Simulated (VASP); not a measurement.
# C in VASP: notebook, part 2 of 3

VASP 6.6.1. The steps go on from the part before.

### Step 3. Single point, r2SCAN (strain along c alone, the other axes held: -2.0 %, then relaxed in part)

Contents of POSCAR:

```
C
1.0
    2.4562483271      0.0000000000      0.0000000000
    0.0000000000      4.2529223502      0.0000000000
    0.0000000000      0.0000000000      6.9732424892
C
8
Direct
    0.5000000000      0.4166422362      0.7501146362
    0.5000000000      0.9166422362      0.2498853638
    0.5000000000      0.5833577638      0.2498853638
    0.5000000000      0.0833577638      0.7501146362
    0.0000000000      0.9166422362      0.7501146362
    0.0000000000      0.4166422362      0.2498853638
    0.0000000000      0.0833577638      0.2498853638
    0.0000000000      0.5833577638      0.7501146362
```

Contents of INCAR.step1:

```
SYSTEM = C
ALGO     = Normal         ! electronic algorithm
EDIFF    = 1E-4           ! SCF threshold, eV
ENCUT    = 520            ! plane-wave cutoff, eV
GGA      = PE             ! functional
ISMEAR   = 0              ! smearing method
LASPH    = .True.         ! aspherical terms in the spheres
LCHARG   = .False.        ! write CHGCAR
LREAL    = .False.        ! projectors in reciprocal space
LWAVE    = .True.         ! write WAVECAR
NBANDS   = 26             ! bands
NELM     = 80             ! most SCF steps
PREC     = Accurate       ! precision mode
SIGMA    = 0.1            ! smearing width, eV
```

Contents of INCAR.step2:

```
SYSTEM = C
ALGO     = Normal         ! electronic algorithm
EDIFF    = 1E-6           ! SCF threshold, eV
ENCUT    = 520            ! plane-wave cutoff, eV
ISIF     = 2              ! what is computed and relaxed
ISMEAR   = 0              ! smearing method
ISTART   = 1            
LASPH    = .True.         ! aspherical terms in the spheres
LCHARG   = .False.        ! write CHGCAR
LMIXTAU  = .True.       
LREAL    = .False.        ! projectors in reciprocal space
LWAVE    = .False.        ! write WAVECAR
METAGGA  = R2SCAN         ! meta-GGA
NBANDS   = 26             ! bands
NELM     = 80             ! most SCF steps
PREC     = Accurate       ! precision mode
SIGMA    = 0.1            ! smearing width, eV
```

Contents of KPOINTS:

```
k-points
0
Gamma
  14 8 6
  0 0 0
```

Potentials or basis: VASP PAW PBE potentials, release 64 (C).

The run is started by

```sh
$ cat potpaw_PBE.64/C/POTCAR > POTCAR
$ cp INCAR.step1 INCAR
$ mpirun -np 1 vasp_std > vasp.out
$ cp INCAR.step2 INCAR
$ mpirun -np 1 vasp_std > vasp.out
```

OUTCAR:

```text
SYSTEM = C
   EDIFF = 1E-6
   ENCUT = 520
   ISIF = 2
   ISMEAR = 0
   ISTART = 1
   LASPH = .True.
   LREAL = .False.
   METAGGA = R2SCAN
   NELM = 80
   PREC = Accurate

 ion  position               nearest neighbor table
   1  0.500  0.417  0.750-   4 1.42   8 1.42   8 1.42
   2  0.500  0.917  0.250-   3 1.42   7 1.42   7 1.42
   3  0.500  0.583  0.250-   2 1.42   6 1.42   6 1.42
   4  0.500  0.083  0.750-   1 1.42   5 1.42   5 1.42
[... 930 lines left out ...]
  -------------------------------------------------------------------------------------
  Total        0.5103971      0.3817955      0.1831851      0.0000000     -0.0000000      0.0000000
  in kB       11.2259803      8.3974387      4.0290834      0.0000000     -0.0000000      0.0000000
  external PRESSURE =       7.8841675 kB  Pullay stress =       0.0000000 kB

 VOLUME and BASIS-vectors are now :
 -----------------------------------------------------------------------------
  energy-cutoff  :      520.00
  volume of cell :       72.84
      direct lattice vectors                 reciprocal lattice vectors
     2.456248327  0.000000000  0.000000000     0.407124959  0.000000000  0.000000000
     0.000000000  4.252922350  0.000000000     0.000000000  0.235132438  0.000000000
     0.000000000  0.000000000  6.973242489     0.000000000  0.000000000  0.143405310

 POSITION                                       TOTAL-FORCE (eV/Angst)
 -----------------------------------------------------------------------------------
      1.22812      1.77195      5.23073        -0.000000      0.000387     -0.000407
      1.22812      3.89841      1.74251        -0.000000      0.000387      0.000407
      1.22812      2.48098      1.74251        -0.000000     -0.000387      0.000407
      1.22812      0.35451      5.23073        -0.000000     -0.000387     -0.000407
      0.00000      3.89841      5.23073         0.000000      0.000387     -0.000407
      0.00000      1.77195      1.74251        -0.000000      0.000387      0.000407
      0.00000      0.35451      1.74251        -0.000000     -0.000387      0.000407
      0.00000      2.48098      5.23073         0.000000     -0.000387     -0.000407
 -----------------------------------------------------------------------------------
    total drift:                                0.000000     -0.000000      0.000000

  FREE ENERGIE OF THE ION-ELECTRON SYSTEM (eV)
  ---------------------------------------------------
  free  energy   TOTEN  =       -79.4918388018 eV

  energy  without entropy=      -79.4905888169  energy(sigma->0) =      -79.49121381
```

OUTCAR.step1:

```text
SYSTEM = C
   EDIFF = 1E-4
   ENCUT = 520
   GGA = PE
   ISMEAR = 0
[... 960 lines left out ...]
      0.00000      3.89841      5.23073         0.000000      0.005879     -0.000376
      0.00000      1.77195      1.74251         0.000000      0.005879      0.000376
      0.00000      0.35451      1.74251         0.000000     -0.005879      0.000376
      0.00000      2.48098      5.23073        -0.000000     -0.005879     -0.000376
 -----------------------------------------------------------------------------------
    total drift:                                0.000000     -0.000000      0.000000

  FREE ENERGIE OF THE ION-ELECTRON SYSTEM (eV)
  ---------------------------------------------------
  free  energy   TOTEN  =       -73.7160302451 eV

  energy  without entropy=      -73.7147365468  energy(sigma->0) =      -73.71538340
```

OSZICAR.step1:

```text
N       E                     dE             d eps       ncg     rms          rms(c)
DAV:   1     0.107278462981E+03    0.10728E+03   -0.16051E+04  8320   0.114E+03
DAV:   2    -0.700126235080E+02   -0.17729E+03   -0.16511E+03 10958   0.243E+02
DAV:   3    -0.785611356352E+02   -0.85485E+01   -0.84648E+01 11024   0.508E+01
DAV:   4    -0.786772193491E+02   -0.11608E+00   -0.11593E+00 10538   0.677E+00
DAV:   5    -0.786801105626E+02   -0.28912E-02   -0.28900E-02 10942   0.102E+00    0.128E+01
DAV:   6    -0.749054534577E+02    0.37747E+01   -0.33661E+00  9268   0.875E+00    0.750E+00
DAV:   7    -0.736988600035E+02    0.12066E+01   -0.39636E+00  9396   0.956E+00    0.210E+00
DAV:   8    -0.737167237608E+02   -0.17864E-01   -0.13751E-01  9514   0.175E+00    0.322E-01
DAV:   9    -0.737155267398E+02    0.11970E-02   -0.41147E-03 10852   0.336E-01    0.121E-01
DAV:  10    -0.737160375644E+02   -0.51082E-03   -0.10424E-03  9442   0.174E-01    0.822E-02
DAV:  11    -0.737160302451E+02    0.73193E-05   -0.20854E-05  6930   0.265E-02
   1 F= -.73716030E+02 E0= -.73715383E+02  d E =-.129370E-02
```

It took 7.1 min on 1 thread of Intel Xeon 6975P-C (Granite Rapids), shared host; peak memory 0.31 GiB.

What came out:

| Item | Value |
| --- | --- |
| Free energy | -79.4918 eV |
| Pressure | 0.8 GPa |
| Band gap on the k mesh | zero (bands 16 and 17 overlap by 0.07 eV) |

Levels at points of the mesh, in eV from the Fermi level:
```
           k point  band 14  band 15  band 16  band 17  band 18  band 19
(0.00, 0.00, 0.00)    -3.11    -3.01    -1.81     1.21     2.60     4.18
(0.50, 0.00, 0.00)    -3.42    -2.23    -2.23     2.65     2.65     3.66
(0.00, 0.50, 0.00)    -5.30    -5.26    -5.26     6.08     6.08     7.64
(0.50, 0.50, 0.00)    -2.52    -2.52    -2.52     2.03     2.03     2.03
(0.00, 0.00, 0.50)    -3.12    -2.45    -2.44     1.85     1.85     6.65
(0.50, 0.00, 0.50)    -2.86    -2.86    -2.86     3.12     3.12     3.12
(0.00, 0.50, 0.50)    -5.28    -5.28    -5.28     7.81     7.81     7.81
(0.50, 0.50, 0.50)    -2.45    -2.45    -2.45     1.85     1.85     1.85
```

Caveat: the cell differs from its parent crystal (strain along c alone, the other axes held: -2.0 %, then relaxed in part); the PAW data sets were made with another functional, which shifts forces and pressure a little.

### Step 4. Single point, r2SCAN (9.57 Å³/atom)

Contents of POSCAR:

```
C
1.0
    1.2286679864     -2.1275946256      0.0000000000
    1.2286679864      2.1275946256      0.0000000000
    0.0000000000      0.0000000000      7.3218735376
C
4
Direct
    0.0833274450      0.9166725550      0.7493082209
    0.5833274450      0.4166725550      0.2506917791
    0.9166725550      0.0833274450      0.2506917791
    0.4166725550      0.5833274450      0.7493082209
```

Contents of INCAR.step1:

```
ALGO     = Normal         # electronic algorithm
EDIFF    = 1E-4           # SCF threshold, eV
ENCUT    = 520            # plane-wave cutoff, eV
GGA      = PE             # functional
ISMEAR   = 0              # smearing method
LASPH    = T              # aspherical terms in the spheres
LCHARG   = F              # write CHGCAR
LREAL    = F              # projectors in reciprocal space
LWAVE    = T              # write WAVECAR
NBANDS   = 16             # bands
NELM     = 80             # most SCF steps
PREC     = Accurate       # precision mode
SIGMA    = 0.1            # smearing width, eV
```

Contents of INCAR.step2:

```
ALGO     = Normal         # electronic algorithm
EDIFF    = 1E-6           # SCF threshold, eV
ENCUT    = 520            # plane-wave cutoff, eV
ISIF     = 2              # what is computed and relaxed
ISMEAR   = 0              # smearing method
ISTART   = 1            
LASPH    = T              # aspherical terms in the spheres
LCHARG   = T              # write CHGCAR
LELF     = T              # ELF
LMIXTAU  = T            
LREAL    = F              # projectors in reciprocal space
LVHAR    = T            
LWAVE    = F              # write WAVECAR
METAGGA  = R2SCAN         # meta-GGA
NBANDS   = 16             # bands
NELM     = 80             # most SCF steps
PREC     = Accurate       # precision mode
SIGMA    = 0.1            # smearing width, eV
```

Contents of KPOINTS:

```
k-points
0
Gamma
  18 18 6
```

Potentials or basis: VASP PAW PBE potentials, release 64 (C).

The run is started by

```sh
$ cat potpaw_PBE.64/C/POTCAR > POTCAR
$ cp INCAR.step1 INCAR
$ mpirun -np 1 vasp_std > vasp.out
$ cp INCAR.step2 INCAR
$ mpirun -np 1 vasp_std > vasp.out
```

OUTCAR:

```text
EDIFF = 1E-6
   ENCUT = 520
   ISIF = 2
   ISMEAR = 0
   ISTART = 1
   LASPH = T
   LREAL = F
   METAGGA = R2SCAN
   NELM = 80
   PREC = Accurate

 ion  position               nearest neighbor table
   1  0.083  0.917  0.749-   4 1.42   4 1.42   4 1.42
   2  0.583  0.417  0.251-   3 1.42   3 1.42   3 1.42
   3  0.917  0.083  0.251-   2 1.42   2 1.42   2 1.42
   4  0.417  0.583  0.749-   1 1.42   1 1.42   1 1.42

  LATTYP: Found a base centered orthorhombic cell.
 ALAT       =     2.4573359728
 B/A-ratio  =     1.7316269726
 C/A-ratio  =     2.9795980764

  Lattice vectors:

 A1 = (   1.2286679864,  -2.1275946256,   0.0000000000)
 A2 = (   1.2286679864,   2.1275946256,   0.0000000000)
 A3 = (   0.0000000000,   0.0000000000,   7.3218735376)

Analysis of symmetry for initial positions (statically):
=====================================================================
 Subroutine PRICEL returns:
 Original cell was already a primitive cell.

 Routine SETGRP: Setting up the symmetry group for a
 base centered orthorhombic supercell.

 Subroutine GETGRP returns: Found  8 space group operations
 (whereof  4 operations were pure point group operations)
 out of a pool of  8 trial point group operations.

The static configuration has the point symmetry C_2h.
 The point group associated with its full space group is D_2h.

Analysis of symmetry for dynamics (positions and initial velocities):
=====================================================================
 Subroutine PRICEL returns:
 Original cell was already a primitive cell.

 Routine SETGRP: Setting up the symmetry group for a
 base centered orthorhombic supercell.

 Subroutine GETGRP returns: Found  8 space group operations
 (whereof  4 operations were pure point group operations)
 out of a pool of  8 trial point group operations.

The dynamic configuration has the point symmetry C_2h.
 The point group associated with its full space group is D_2h.

[... 122 lines left out ...]
     AMIX_MAG =   1.60;   BMIX_MAG =  1.00
  volume/ion in A,a.u.               =       9.57        64.58
  Fermi-wavevector in a.u.,A,eV,Ry     =   1.224023  2.313068 20.384691  1.498233
  Thomas-Fermi vector in A             =   2.359113
   LORBIT       =      0    0 simple, 1 ext, 2 COOP (PROOUT), +10 PAW based schemes
   METAGGA = R2SCAN    functional components
   LHFCALC =     F    Hartree Fock is set to
   AEXX    =    0.0000 exact exchange contribution
   IVDW    =     0    specifies the selected vdW correction
   LEPSILON=     F    determine dielectric tensor
   LRPA    =     F    only Hartree local field effects (RPA)
 non-spin polarized calculation
 Gauss-broadening in eV      SIGMA  =   0.10
  energy-cutoff  :      520.00
  volume of cell :       38.28
 maximum number of plane-waves:      1052
   NGX =  9   NGY =  9   NGZ = 27

 number of electron      15.9999995 magnetization

 Free energy of the ion-electron system (eV)
  ---------------------------------------------------
  ext. energy  EPLUGINS =         0.00000000
  ---------------------------------------------------
  free energy    TOTEN  =       -39.74669658 eV

  energy without entropy =      -39.74624553  energy(sigma->0) =      -39.74647106

 E-fermi :   3.9440     XC(G=0): -10.5152

 val. band max:        3.9422333568   @ k =   0.3333   0.3333   0.5000
 cond. band min:       3.9472499011   @ k =   0.3333   0.3333   0.5000
 fundamental gap:      0.0050165443
 Fermi energy:         3.9440455894

 k-point     1 :       0.0000    0.0000    0.0000
  band No.  band energies     occupation
      1     -16.9644      2.00000
      2     -16.8191      2.00000
      3      -4.7779      2.00000
      4      -3.5110      2.00000
      5       0.7188      2.00000
      6       0.7259      2.00000
[... 433 lines left out ...]
      3      -3.5666      2.00000
      4      -2.5258      2.00000
      5      -2.4965      2.00000
      6      -2.3508      2.00000
[... 8 lines left out ...]
     15      15.8810      0.00000
     16      15.9545      0.00000

 [... further k-points ...]

------------------------ aborting loop because EDIFF is reached ----------------------------------------

  FORCE on cell =-STRESS in cart. coord.  units (eV):
  Direction    XX          YY          ZZ          XY          YZ          ZX
  --------------------------------------------------------------------------------------
  -------------------------------------------------------------------------------------
  Total        0.1155845      0.1152368     -0.1437455      0.0000000     -0.0000000      0.0000000
  in kB        4.8376495      4.8230967     -6.0162970      0.0000000     -0.0000000      0.0000000
  external PRESSURE =       1.2148164 kB  Pullay stress =       0.0000000 kB

 VOLUME and BASIS-vectors are now :
 -----------------------------------------------------------------------------
  energy-cutoff  :      520.00
  volume of cell :       38.28
      direct lattice vectors                 reciprocal lattice vectors
     1.228667986 -2.127594626  0.000000000     0.406944761 -0.235007174  0.000000000
     1.228667986  2.127594626  0.000000000     0.406944761  0.235007174  0.000000000
     0.000000000  0.000000000  7.321873538     0.000000000  0.000000000  0.136577065

 POSITION                                       TOTAL-FORCE (eV/Angst)
 -----------------------------------------------------------------------------------
      1.22867      1.77302      5.48634         0.000000      0.000186      0.000998
      1.22867     -0.35457      1.83553         0.000000      0.000186     -0.000998
      1.22867     -1.77302      1.83553         0.000000     -0.000186     -0.000998
      1.22867      0.35457      5.48634         0.000000     -0.000186      0.000998
 -----------------------------------------------------------------------------------
    total drift:                               -0.000000      0.000000      0.000000

  FREE ENERGIE OF THE ION-ELECTRON SYSTEM (eV)
  ---------------------------------------------------
  free  energy   TOTEN  =       -39.7466965804 eV

  energy  without entropy=      -39.7462455330  energy(sigma->0) =      -39.74647106
```

OUTCAR.step1:

```text
EDIFF = 1E-4
   ENCUT = 520
   GGA = PE
   ISMEAR = 0
[... 688 lines left out ...]
      1.22867      1.77302      5.48634         0.000000      0.002814      0.001351
      1.22867     -0.35457      1.83553         0.000000      0.002814     -0.001351
      1.22867     -1.77302      1.83553         0.000000     -0.002814     -0.001351
      1.22867      0.35457      5.48634         0.000000     -0.002814      0.001351
 -----------------------------------------------------------------------------------
    total drift:                                0.000000      0.000000      0.000000

  FREE ENERGIE OF THE ION-ELECTRON SYSTEM (eV)
  ---------------------------------------------------
  free  energy   TOTEN  =       -36.8808123988 eV

  energy  without entropy=      -36.8803361258  energy(sigma->0) =      -36.88057426
```

OSZICAR.step1:

```text
N       E                     dE             d eps       ncg     rms          rms(c)
DAV:   1     0.373911916306E+02    0.37391E+02   -0.78627E+03 11688   0.914E+02
DAV:   2    -0.364229836877E+02   -0.73814E+02   -0.67591E+02 16560   0.191E+02
DAV:   3    -0.393591444008E+02   -0.29362E+01   -0.29197E+01 15296   0.360E+01
DAV:   4    -0.393859196198E+02   -0.26775E-01   -0.26763E-01 14896   0.410E+00
DAV:   5    -0.393863761605E+02   -0.45654E-03   -0.45652E-03 14888   0.508E-01    0.905E+00
DAV:   6    -0.374874720278E+02    0.18989E+01   -0.13047E+00 13880   0.708E+00    0.529E+00
DAV:   7    -0.368707951030E+02    0.61668E+00   -0.16227E+00 14400   0.801E+00    0.150E+00
DAV:   8    -0.368817789942E+02   -0.10984E-01   -0.71250E-02 13840   0.158E+00    0.306E-01
DAV:   9    -0.368805702083E+02    0.12088E-02   -0.18262E-03 14776   0.294E-01    0.110E-01
DAV:  10    -0.368808221864E+02   -0.25198E-03   -0.84447E-04 12520   0.182E-01    0.803E-02
DAV:  11    -0.368808123988E+02    0.97877E-05   -0.26883E-05  9616   0.347E-02
   1 F= -.36880812E+02 E0= -.36880574E+02  d E =-.476273E-03
```

It took 4.6 min on 1 thread of Intel Xeon 6975P-C (Granite Rapids), shared host; peak memory 0.27 GiB.

Results:

| Quantity | Value |
| --- | --- |
| Free energy | -39.7467 eV |
| Pressure | 0.1 GPa |
| Band gap on the k mesh | zero (filled and empty bands touch) |

Levels at points of the mesh, in eV from the Fermi level:
| k point | band 5 | band 6 | band 7 | band 8 | band 9 | band 10 | band 11 | band 12 |
| --- | --- | --- | --- | --- | --- | --- | --- | --- |
| (0.00, 0.00, 0.00) | -3.23 | -3.22 | -3.21 | -3.21 | 3.75 | 8.69 | 8.71 | 8.73 |
| (0.50, 0.00, 0.00) | -6.83 | -6.83 | -2.57 | -2.57 | 1.88 | 1.88 | 7.76 | 7.76 |
| (0.50, 0.50, 0.00) | -6.84 | -6.82 | -2.95 | -2.06 | 1.27 | 2.37 | 7.65 | 7.86 |
| (0.00, 0.00, 0.50) | -3.22 | -3.22 | -3.22 | -3.22 | 5.85 | 5.90 | 8.72 | 8.72 |
| (0.50, 0.00, 0.50) | -6.83 | -6.83 | -2.53 | -2.53 | 1.78 | 1.78 | 7.76 | 7.76 |
| (0.50, 0.50, 0.50) | -6.83 | -6.83 | -2.54 | -2.52 | 1.77 | 1.78 | 7.75 | 7.76 |

Caveat: the PAW data sets were made with another functional, which shifts forces and pressure a little.

(Continued in part 3 of 3.)

The gap in the log of VASP goes by the Fermi energy; the results here count the filled bands.